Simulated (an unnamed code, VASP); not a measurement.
# Two plane-wave programs on BaHfO3

```xyz
5
Lattice="2.9800 -2.9798 0.0024 2.9800 2.9798 0.0024 -0.0031 0.0000 4.2127" Properties=species:S:1:pos:R:3 pbc="T T T"
Ba    5.9388    0.0000    4.1649
Hf    2.9672    0.0000    2.0556
O     4.4696    1.4855    2.0561
O     2.9763    0.0000    4.1618
O     4.4696   -1.4855    2.0561
```

Change from the starting cell: species swapped into the RbCaBr3 type (Cm, No. 8).

Alike in both runs: functional PBE; k mesh 3 × 3 × 3; occupations gaussian, width 0.15 eV; no spin polarisation.

The unnamed code relaxed the structure, and its values are those at the end. VASP's run is a single point on that final structure, the one shown.

|  | VASP | unnamed code |
| --- | --- | --- |
| version | VASP 6.6.1 | unnamed code |
| potentials or method | VASP PAW PBE potentials, release 64 (Ba_sv, Hf_pv, O) | scalar-relativistic, plane waves, PAW |
| plane-wave cutoff (eV) | 600 | 420 |
| valence electrons in the cell | 38 | 54 |

|  | VASP | unnamed code | unnamed code less VASP |
| --- | --- | --- | --- |
| gap on the k mesh at the Fermi level (eV) | 3.74 | 3.73 | -0.016 |
| least direct gap on the mesh (eV) | 3.74 | 3.73 | -0.016 |
| pressure (GPa) | -1.4 | -0.6 | +0.73 |
| rms of the force components (eV/Å) | 0.008 | 0.005 | -0.0033 |

The functional is the same, so the differences come from potentials, cutoffs and numerics. VASP's potentials hold 38 valence electrons a cell and the unnamed code's 54, so a difference there can come from the potentials and not from the codes.

The k mesh is coarse, so the values compare programs but aren't converged. Spin-orbit coupling is off throughout.

How long it took:

|  | unnamed code | VASP |
| --- | --- | --- |
| wall time | 27 s | not given |
| run on | 1 thread | 1 core |
| processor | Intel Xeon Platinum 8259CL (Skylake/Cascade Lake) | AMD EPYC 7R43 (Zen 3) |
| launch command | `dft run input.yaml --threads 1 --pin off --max-ram 2560MiB --backend cpu --events-out ev --progress --plain --runs-dir out` | `mpirun -np 1 vasp_std > vasp.out` |

Each time is that of a single run on a host shared with other jobs, which can slow it. The unnamed code's time covers its whole relaxation, of 6 steps. The unnamed code was a development build.
